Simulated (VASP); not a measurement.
A run of VASP 6.6.1 is set up as follows.

File INCAR:

```
SYSTEM = SnO2
ALGO     = Normal         ! electronic algorithm
EDIFF    = 1E-6           ! SCF threshold, eV
ENCUT    = 520            ! plane-wave cutoff, eV
GGA      = CA             ! functional
ISIF     = 2              ! what is computed and relaxed
ISMEAR   = 0              ! smearing method
LASPH    = .TRUE.         ! aspherical terms in the spheres
LCHARG   = .TRUE.         ! write CHGCAR
LELF     = .TRUE.         ! ELF
LREAL    = .FALSE.        ! projectors in reciprocal space
LVHAR    = .TRUE.       
LWAVE    = .FALSE.        ! write WAVECAR
NBANDS   = 35             ! bands
NELM     = 60             ! most SCF steps
PREC     = Accurate       ! precision mode
SIGMA    = 0.02           ! smearing width, eV
```

KPOINTS

```
k-points
0
G
  10 10 10
  0 0 0
```

File POSCAR:

```
SnO2
1.0
   -1.9861130378      1.9861130378      5.0901677925
    1.9861130378     -1.9861130378      5.0901677925
    1.9861130378      1.9861130378     -5.0901677925
Sn O
2 4
Direct
    0.7500000000      0.2500000000      0.5000000000
    0.0000000000      0.0000000000      0.0000000000
    0.7969975833      0.7969975833      0.0000000000
    0.9530024167      0.4530024167      0.5000000000
    0.2030024167      0.2030024167      0.0000000000
    0.5469975833      0.0469975833      0.5000000000
```

Potentials or basis: VASP PAW LDA potentials, release 64 (Sn_d, O).

Launch:

```bash
$ cat potpaw_LDA.64/Sn_d/POTCAR potpaw_LDA.64/O/POTCAR > POTCAR
$ mpirun -np 1 vasp_std > vasp.out
```

Task: Predict the pressure.

Result: 0.9 GPa.

Task: Estimate the largest force.

Result: 0.039 eV/Å.

Task: Estimate the band gap on the k mesh.

Result: 1.77 eV (least direct gap 2.16 eV).

Stress tensor (GPa, compression positive):
```
0.80 0.00 0.00
0.00 0.80 0.00
0.00 0.00 1.16
```

Caveat: spin-orbit coupling is left out, which moves the levels of the heavy elements. A k mesh can miss the band edges.

Cost: the LDA single point behind this (6 atoms in its input) took 13 min of wall time on one MPI rank of Intel Xeon Platinum 8259CL (Skylake/Cascade Lake). The host was shared with other jobs, which can slow a run.
